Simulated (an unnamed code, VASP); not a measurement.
## Two plane-wave programs on AlInAsP3

INCAR

```
SYSTEM = AlInAsP3
  ALGO = Normal
  EDIFF = 1E-7
  EDIFFG = -0.01
  ENCUT = 500
  GGA = PE
  GGA_COMPAT = .FALSE.
  IBRION = 2
  ISIF = 3
  ISMEAR = 0
  LASPH = .TRUE.
  LCHARG = .FALSE.
  LREAL = .FALSE.
  LWAVE = .FALSE.
  NELM = 120
  NELMIN = 4
  NSW = 100
  PREC = Accurate
  SIGMA = 0.1
```

Contents of KPOINTS:

```
k-points
0
G
  12 12 6
  0 0 0
```

The input POSCAR:

```
AlInAsP3
1.0
    4.8608983510      0.0000000000      0.0000000000
   -2.4304491755      4.2096614572      0.0000000000
    0.0000000000      0.0000000000      7.0178851477
Al In P As
1 1 3 1
Direct
    0.0000000000      0.0000000000      0.0000000000
    0.3333333333      0.6666666667      0.0000000000
    0.6666666667      0.3333333333      0.6541079121
    0.6666666667      0.3333333333      0.3458920879
    0.3333333333      0.6666666667      0.5000000000
    0.6666666667      0.3333333333      0.0000000000
```

Input for the unnamed code:

```yaml
crystal:
  lattice:
    - [4.860898351, 0.0, 0.0]
    - [-2.4304491755, 4.2096614572, 0.0]
    - [0.0, 0.0, 7.0178851477]
  atoms:
    - { symbol: Al, position: [0.0, 0.0, 0.0] }
    - { symbol: In, position: [0.3333333333, 0.6666666667, 0.0] }
    - { symbol: P, position: [0.6666666667, 0.3333333333, 0.6541079121] }
    - { symbol: P, position: [0.6666666667, 0.3333333333, 0.3458920879] }
    - { symbol: P, position: [0.3333333333, 0.6666666667, 0.5] }
    - { symbol: As, position: [0.6666666667, 0.3333333333, 0.0] }
basis:
  ecutwfc: 420
kpoints:
  mp_grid: { grid: [12, 12, 6] }
hamiltonian:
  xc: pbe
scf:
  occupations: { method: gaussian, width: 0.1 }
output:
  forces: true
  stress: true
  eigenvalues: true
  write_density: true
  write_potential: true
  elf: true
  volumetric_format: npy
relax:
  adjacent_minimum: "off"
  f_tol: 0.01
  max_steps: 80
  cell: { stress_tol: 0.05 }
```

Alike in both runs: task relaxation of cell and atoms; functional PBE; k mesh 12 × 12 × 6; occupations gaussian, width 0.1 eV; no spin polarisation.

```csv
,VASP,unnamed code
version,VASP 6.6.1,unnamed code
potentials or method,"VASP PAW PBE potentials, release 64 (Al, In_d, P, As)","scalar-relativistic, plane waves, PAW"
plane-wave cutoff (eV),500,420
valence electrons in the cell,36,46
```

The unnamed code gave:

| Quantity | Value |
| --- | --- |
| gap on the k mesh at the Fermi level, each at its own relaxed structure (eV) | none |
| relaxed volume (Å³/atom) | 24.10 |
| relaxed length of the cell vector where the two differ most in proportion (Å) | 6.931 |

Task: Estimate VASP's values.

Result: gap on the k mesh at the Fermi level, each at its own relaxed structure (eV): none; relaxed volume (Å³/atom): 24.11; relaxed length of the cell vector where the two differ most in proportion (Å): 6.932.

A gap of «none» marks a metal or a gap that the smearing closes. VASP's potentials hold 36 valence electrons a cell and the unnamed code's 46, so a difference there can come from the potentials and not from the codes.

How long it took:

- unnamed code: 8.9 min of wall time on 1 thread of an Intel Xeon at 2.5 GHz (Skylake/Cascade Lake), started by `dft run input.yaml --threads 1 --pin off --max-ram 2560MiB --backend cpu --events-out ev --progress --plain --runs-dir out`.

Each run was timed once on a host shared with other jobs, which can slow it. The unnamed code's time covers its whole relaxation, of 7 steps. The unnamed code was a development build. These times show the scale of the cost.
